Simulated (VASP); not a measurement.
# B16As16F (a cell with a defect) in VASP: a series of runs

Runs on B16As16F (a cell with a defect). Level: PBE. Tasks: single point.

All numbers are computed with VASP 6.6.1; they aren't measurements. Logs are shortened: lines on timing, memory, paths and dates and some standing lists are left out, and cuts for length are marked.

### 1 The cell of the first run

The cell holds a defect, 33 atoms: a = 8.330 Å, b = 8.330 Å, c = 8.330 Å, α = 109.47°, β = 109.47°, γ = 109.47°.

### 2 Single point, PBE

Contents of INCAR:

```
PREC = Accurate
ENCUT = 520
EDIFF = 1E-6
ISMEAR = -1
SIGMA = 0.01
LREAL = Auto
LASPH = T
NELM = 120
ALGO = Normal
ISIF = 2
LWAVE = F
LCHARG = F
GGA = PE
NELECT = 136.0
NBANDS = 90
GGA_COMPAT = F
```

Contents of KPOINTS:

```
Automatic mesh
0
Gamma
  1 1 1
```

Contents of POSCAR:

```
B16As16F
1.0
   -4.8093418000      4.8093418000     -4.8093418000
    4.8093418000      4.8093418000      4.8093418000
    4.8093418000     -4.8093418000     -4.8093418000
B As F
16 16 1
Direct
    0.0075774595      0.0075515720      0.7572247986
    0.0001800396      0.2501370429      0.4998350031
   -0.0071943401      0.5001621359      0.2498385911
    0.0001909620      0.7501421874     -0.0001602078
    0.2501931880      0.0001623040      0.4998256107
    0.2447789584      0.2447531622      0.2498446106
    0.2447926511      0.5001652260     -0.0055679929
    0.2501871843      0.7501787588      0.7498396721
    0.5001876917     -0.0072251542      0.2498323248
    0.5001887975      0.2447459473     -0.0055540767
    0.5001846227      0.5001639286      0.7424662442
    0.5001923110      0.7555643145      0.5052587500
    0.7501988364      0.0001713582     -0.0001741337
    0.7501932678      0.2501722439      0.7498429240
    0.7556106306      0.5001618814      0.5052512427
    0.7555987092      0.7555790865      0.2498483549
   -0.0002856516     -0.0003347121      0.0003388959
   -0.0002960651      0.2506532232      0.7493595280
    0.0006856124      0.5001512601      0.5008288775
    0.0006728100      0.7511376741      0.2498418614
    0.2506760842     -0.0003136608      0.7493409685
    0.2492010759      0.2491763654      0.4993431101
    0.2411562676      0.5001610217      0.2498345803
    0.2492181192      0.7496739341     -0.0011405265
    0.5001995567      0.0006408864      0.5008256091
    0.5001920602      0.2411369374      0.2498634336
    0.5002014720      0.5001562854     -0.0091728065
    0.5001842288      0.7511553385      0.7503353696
    0.7511566548      0.0006450536      0.2498163090
    0.7497024365      0.2491944672     -0.0011370079
    0.7511713297      0.5001640221      0.7503212035
    0.7592229516      0.7591962426      0.5088783786
    0.5001963364      0.5001649488      0.2498647348
```

Potentials or basis: VASP PAW PBE potentials, release 64 (B, As, F).

Run with:

```
> cat potpaw_PBE.64/B/POTCAR potpaw_PBE.64/As/POTCAR potpaw_PBE.64/F/POTCAR > POTCAR
> mpirun -np 1 vasp_gam > vasp.out
```

OUTCAR:

```text
PREC = Accurate
   ENCUT = 520
   EDIFF = 1E-6
   ISMEAR = -1
   LREAL = Auto
   LASPH = T
   NELM = 120
   ISIF = 2
   GGA = PE
   NELECT = 136.0

 ion  position               nearest neighbor table
   1  0.008  0.008  0.757-  32 2.07  18 2.07  21 2.07  17 2.07
   2  0.000  0.250  0.500-  22 2.08  18 2.08  29 2.08  19 2.08
   3  0.993  0.500  0.250-  23 2.07  30 2.07  20 2.07  19 2.07
   4  0.000  0.750  1.000-  31 2.08  20 2.08  24 2.08  17 2.08
   5  0.250  0.000  0.500-  22 2.08  20 2.08  21 2.08  25 2.08
   6  0.245  0.245  0.250-  22 2.05  17 2.05  26 2.14  23 2.14
[... 14 lines left out ...]
  21  0.251  1.000  0.749-  10 2.05   1 2.07   8 2.08   5 2.08
  22  0.249  0.249  0.499-   6 2.05  11 2.07   2 2.08   5 2.08
  23  0.241  0.500  0.250-   3 2.07   7 2.14   6 2.14  12 2.14  33 2.16
  24  0.249  0.750  0.999-   7 2.05   9 2.07   4 2.08   8 2.08
  25  0.500  0.001  0.501-  12 2.05   9 2.07   5 2.08  14 2.08
  26  0.500  0.241  0.250-   9 2.07  15 2.14   6 2.14  10 2.14  33 2.16
  27  0.500  0.500  0.991-  11 2.07  10 2.14   7 2.14  16 2.14  33 2.16
  28  0.500  0.751  0.750-  12 2.05  11 2.07   8 2.08  13 2.08
  29  0.751  0.001  0.250-  16 2.05   9 2.07   2 2.08  13 2.08
  30  0.750  0.249  0.999-  10 2.05   3 2.07  13 2.08  14 2.08
  31  0.751  0.500  0.750-  15 2.05  11 2.07   4 2.08  14 2.08
  32  0.759  0.759  0.509-   1 2.07  12 2.14  16 2.14  15 2.14  33 2.16
  33  0.500  0.500  0.250-  32 2.16  26 2.16  23 2.16  27 2.16

  LATTYP: Found a body centered cubic cell.
 ALAT       =     9.6186836000

  Lattice vectors:

 A1 = (  -4.8093418000,   4.8093418000,  -4.8093418000)
 A2 = (   4.8093418000,   4.8093418000,   4.8093418000)
 A3 = (   4.8093418000,  -4.8093418000,  -4.8093418000)

Analysis of symmetry for initial positions (statically):
=====================================================================
 Subroutine PRICEL returns:
 Original cell was already a primitive cell.

 Routine SETGRP: Setting up the symmetry group for a
 body centered cubic supercell.

 Subroutine GETGRP returns: Found  1 space group operations
 (whereof  1 operations were pure point group operations)
 out of a pool of 48 trial point group operations.

The static configuration has the point symmetry C_1 .

Analysis of symmetry for dynamics (positions and initial velocities):
=====================================================================
 Subroutine PRICEL returns:
 Original cell was already a primitive cell.

 Routine SETGRP: Setting up the symmetry group for a
 body centered cubic supercell.

 Subroutine GETGRP returns: Found  1 space group operations
 (whereof  1 operations were pure point group operations)
 out of a pool of 48 trial point group operations.

The dynamic configuration has the point symmetry C_1 .

 Subroutine INISYM returns: Found  1 space group operations
 (whereof  1 operations are pure point group operations),
 and found     1 'primitive' translations

----------------------------------------------------------------------------------------

                                     Primitive cell

  volume of cell :     444.9559

  direct lattice vectors                    reciprocal lattice vectors
    -4.809341800  4.809341800 -4.809341800     0.000000000  0.103964330 -0.103964330
     4.809341800  4.809341800  4.809341800     0.103964330  0.103964330  0.000000000
     4.809341800 -4.809341800 -4.809341800     0.103964330  0.000000000 -0.103964330

  length of vectors
     8.330024349  8.330024349  8.330024349     0.147027766  0.147027766  0.147027766

  position of ions in fractional coordinates (direct lattice)
     0.007577459  0.007551572  0.757224799
     0.000180040  0.250137043  0.499835003
     0.992805660  0.500162136  0.249838591
     0.000190962  0.750142187  0.999839792
     0.250193188  0.000162304  0.499825611
     0.244778958  0.244753162  0.249844611
[... 25 lines left out ...]
     0.759222952  0.759196243  0.508878379
     0.500196336  0.500164949  0.249864735

  ion indices of the primitive-cell ions
   primitive index   ion index
                 1           1
                 2           2
                 3           3
                 4           4
                 5           5
                 6           6
[... 25 lines left out ...]
                32          32
                33          33

----------------------------------------------------------------------------------------

 KPOINTS: Automatic mesh

Automatic generation of k-mesh.
 Grid dimensions read from file:
 generate k-points for:    1    1    1

 Generating k-lattice:

  Cartesian coordinates                     Fractional coordinates (reciprocal lattice)
     0.000000000  0.103964330 -0.103964330     1.000000000  0.000000000  0.000000000
     0.103964330  0.103964330  0.000000000     0.000000000  1.000000000  0.000000000
     0.103964330  0.000000000 -0.103964330     0.000000000  0.000000000  1.000000000

  Length of vectors
     0.147027766  0.147027766  0.147027766

  Shift w.r.t. Gamma in fractional coordinates (k-lattice)
     0.000000000  0.000000000  0.000000000

 Subroutine IBZKPT returns following result:
 ===========================================

 Found      1 irreducible k-points:

 Following reciprocal coordinates:
            Coordinates               Weight
  0.000000  0.000000  0.000000      1.000000
   k-points           NKPTS =      1   k-points in BZ     NKDIM =      1   number of bands    NBANDS=     90
   number of dos      NEDOS =    301   number of ions     NIONS =     33
   total plane-waves  NPLWV = 262144
   dimension x,y,z NGX =    64 NGY =   64 NGZ =   64
   dimension x,y,z NGXF=   128 NGYF=  128 NGZF=  128
   ions per type =              16  16   1
   NGX,Y,Z   is equivalent  to a cutoff of  12.77, 12.77, 12.77 a.u.
   NGXF,Y,Z  is equivalent  to a cutoff of  25.55, 25.55, 25.55 a.u.
 SYSTEM =  unknown system
   PREC   = accura    normal or accurate (medium, high low for compatibility)
   ISTART =      0    job   : 0-new  1-cont  2-samecut
   ICHARG =      2    charge: 1-file 2-atom 10-const
   ISPIN  =      1    spin polarized calculation?
   LNONCOLLINEAR =      F non collinear calculations
   LSORBIT =      F    spin-orbit coupling
   LASPH  =      T    aspherical Exc in radial PAW
   ENCUT  =  520.0 eV  38.22 Ry    6.18 a.u.  15.49 15.49 15.49*2*pi/ulx,y,z
   NELM   =    120;   NELMIN=  2; NELMDL= -5     # of ELM steps
   EDIFF  = 0.1E-05   stopping-criterion for ELM
   LREAL  =      T    real-space projection
   EDIFFG = 0.1E-04   stopping-criterion for IOM
   NSW    =      0    number of steps for IOM
   IBRION =     -1    ionic relax: 0-MD 1-quasi-New 2-CG
   NFREE  =      0    steps in history (QN), initial steepest desc. (CG)
   ISIF   =      2    stress and relaxation
   ISYM   =      2    0-nonsym 1-usesym 2-fastsym
   POTIM  = 0.5000    time-step for ionic-motion
   TEBEG  =    0.0;   TEEND  =   0.0 temperature during run
   PSTRESS=    0.0 pullay stress
   NELECT =     136.0000    total number of electrons
   NUPDOWN=      -1.0000    fix difference up-down
   EMIN   =  10.00;   EMAX   =-10.00  energy-range for DOS
   EFERMI =   0.00;   METHOD = LEGACY
   ISMEAR =    -1;   SIGMA  =   0.01  broadening in eV -4-tet -1-fermi 0-gaus
   EFERMI_NEDOS =   21; number of points for ismear=-14 and -15
   IALGO  =     38    algorithm
   IMIX   =      4    mixing-type and parameters
     AMIX     =   0.40;   BMIX     =  1.00
     AMIX_MAG =   1.60;   BMIX_MAG =  1.00
  volume/ion in A,a.u.               =      13.48        90.99
  Fermi-wavevector in a.u.,A,eV,Ry     =   1.102763  2.083920 16.545856  1.216086
  Thomas-Fermi vector in A             =   2.239211
   LORBIT       =      0    0 simple, 1 ext, 2 COOP (PROOUT), +10 PAW based schemes
   GGA     = PE    functional components
   LHFCALC =     F    Hartree Fock is set to
   AEXX    =    0.0000 exact exchange contribution
   IVDW    =     0    specifies the selected vdW correction
   LEPSILON=     F    determine dielectric tensor
   LRPA    =     F    only Hartree local field effects (RPA)
 non-spin polarized calculation
  energy-cutoff  :      520.00
  volume of cell :      444.96
 maximum number of plane-waves:      5997
 NGX is ok and might be reduce to    64
   NGX = 31   NGY = 31   NGZ = 31

 number of electron     136.0000003 magnetization

 Free energy of the ion-electron system (eV)
  ---------------------------------------------------
  ext. energy  EPLUGINS =         0.00000000
  ---------------------------------------------------
  free energy    TOTEN  =      -172.13285114 eV

  energy without entropy =     -172.13285114  energy(sigma->0) =     -172.13285114

 E-fermi :   6.3890     XC(G=0): -10.5937

 val. band max:        6.0827745262   @ k =   0.0000   0.0000   0.0000
 cond. band min:       7.4052313835   @ k =   0.0000   0.0000   0.0000
 fundamental gap:      1.3224568573
 Fermi energy:         6.3890181302

 k-point     1 :       0.0000    0.0000    0.0000
  band No.  band energies     occupation
      1     -18.2103      2.00000
      2      -9.1290      2.00000
      3      -6.8442      2.00000
      4      -6.8442      2.00000
      5      -6.8279      2.00000
      6      -6.8279      2.00000
[... 72 lines left out ...]
     79       9.4445      0.00000
     80       9.4445      0.00000
 [bands above 80 left out]

------------------------ aborting loop because EDIFF is reached ----------------------------------------

  FORCE on cell =-STRESS in cart. coord.  units (eV):
  Direction    XX          YY          ZZ          XY          YZ          ZX
  --------------------------------------------------------------------------------------
  -------------------------------------------------------------------------------------
  Total       25.6454885     25.6416280     25.6469801      0.0009535     -0.0027243      0.0079306
  in kB       92.3431398     92.3292391     92.3485106      0.0034333     -0.0098096      0.0285560
  external PRESSURE =      92.3402965 kB  Pullay stress =       0.0000000 kB

 VOLUME and BASIS-vectors are now :
 -----------------------------------------------------------------------------
  energy-cutoff  :      520.00
  volume of cell :      444.96
      direct lattice vectors                 reciprocal lattice vectors
    -4.809341800  4.809341800 -4.809341800     0.000000000  0.103964330 -0.103964330
     4.809341800  4.809341800  4.809341800     0.103964330  0.103964330  0.000000000
     4.809341800 -4.809341800 -4.809341800     0.103964330  0.000000000 -0.103964330

 POSITION                                       TOTAL-FORCE (eV/Angst)
 -----------------------------------------------------------------------------------
      3.64163     -3.56899     -3.64188         0.003029      0.001827     -0.003301
      3.60601     -1.20002     -1.20175         0.000127      0.001794      0.000670
     -1.16773      5.97863     -3.57085         0.003408     -0.003221      0.001938
      8.41534     -1.19996     -1.20180         0.000176      0.001976      0.000653
      1.20135     -1.19979     -3.60632        -0.000406      0.001384     -0.000371
      1.20146      1.15274     -1.20171        -0.000297      0.014403      0.000459
[... 25 lines left out ...]
      2.44724      4.85523     -2.44750        -0.000645     -0.003425      0.000665
      1.20153      3.60939     -1.20184        -0.001056      0.002698      0.000715
 -----------------------------------------------------------------------------------
    total drift:                                0.004935     -0.017630     -0.001811

  FREE ENERGIE OF THE ION-ELECTRON SYSTEM (eV)
  ---------------------------------------------------
  free  energy   TOTEN  =      -172.1328511392 eV

  energy  without entropy=     -172.1328511392  energy(sigma->0) =     -172.13285114
```

Wall time 2 min (1 thread of Intel Xeon 8481C, shared host); peak memory 0.53 GiB.

Results:

| Item | Value |
| --- | --- |
| Free energy | -172.1329 eV |
| Largest force | 0.014 eV/Å |

Forces in eV/Å, atoms in the order of the input:
```
B    0.003  0.002 -0.003
B    0.000  0.002  0.001
B    0.003 -0.003  0.002
B    0.000  0.002  0.001
B    0.000  0.001  0.000
B    0.000  0.014  0.000
B    0.000  0.001 -0.014
B   -0.001  0.001  0.000
B   -0.002 -0.003 -0.004
B    0.014  0.001  0.000
B   -0.004  0.003  0.003
B   -0.014  0.001  0.001
B    0.000  0.001  0.000
B   -0.001  0.001  0.000
B    0.000  0.001  0.014
B   -0.001 -0.013  0.000
As  -0.005  0.008  0.007
As  -0.004 -0.005 -0.006
As  -0.005  0.003  0.010
As  -0.004 -0.008 -0.003
As   0.006 -0.005  0.002
As   0.008  0.007 -0.008
As  -0.003  0.002 -0.003
As   0.004  0.002 -0.007
As  -0.008  0.003  0.007
As   0.000  0.002  0.004
As   0.003 -0.002 -0.002
As  -0.005 -0.006 -0.006
As   0.003 -0.008  0.002
As   0.007  0.002 -0.004
As   0.006 -0.006  0.004
As  -0.001 -0.003  0.001
F   -0.001  0.003  0.001
```

Caveat: the k points lie up to 0.92 Å⁻¹ apart, too coarse for converged energies, forces and pressures; the cell carries a net charge on a neutralising background, which shifts energy and pressure; the cell is charged against a uniform background, so pressure and absolute levels hang on convention.

[end of part 1 of 2]
